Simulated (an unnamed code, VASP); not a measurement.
## One calculation of Al2B2As, two programs

```xyz
5
Lattice="3.4857 0.0000 0.0000 0.0000 3.4857 0.0000 0.0000 0.0000 6.6592" Properties=species:S:1:pos:R:3 pbc="T T T"
Al    1.7429    1.7429    5.2304
Al    1.7429    1.7429    1.4288
B     0.0000    0.0000    3.3296
B     1.7429    1.7429    3.3296
As    0.0000    0.0000    0.0000
```

Alike in both runs: task relaxation of cell and atoms; functional PBE; k mesh 6 × 6 × 4; occupations gaussian, width 0.1 eV; no spin polarisation.

```csv
,VASP,unnamed code
version,VASP 6.6.1,unnamed code
potentials or method,"VASP PAW PBE potentials, release 64 (Al, B, As), cutoff 600 eV","scalar-relativistic, plane waves, PAW"
valence electrons in the cell,17,27
```

|  | VASP | unnamed code | unnamed code less VASP |
| --- | --- | --- | --- |
| gap on the k mesh at the Fermi level, each at its own relaxed structure (eV) | none | none | - |
| relaxed volume (Å³/atom) | 13.67 | 13.72 | +0.058 |
| relaxed cell length with the largest relative difference (Å) | 8.888 | 8.931 | +0.0433 |

A gap of «none» marks a metal or a gap that the smearing closes. VASP's potentials hold 17 valence electrons a cell and the unnamed code's 27, so a difference there can come from the potentials and not from the codes.

Noted on VASP's run: the volume moved by over 15 %.

Time and hardware:

|  | VASP | unnamed code |
| --- | --- | --- |
| wall time | not given | 43 s |
| run on | 1 core | 1 thread |
| processor | Intel Xeon 6975P-C (Granite Rapids) | Intel Xeon Platinum 8488C (Sapphire Rapids) |
| launch command | `mpirun -np 1 vasp_std > vasp.out` | `dft run input.yaml --threads 1 --pin off --max-ram 2560MiB --backend cpu --events-out ev --progress --plain --runs-dir out` |

Each run was timed once on a shared host, so it is rough. The unnamed code's time covers its whole relaxation, of 17 steps. The unnamed code was a development build. These times show the scale of the cost.
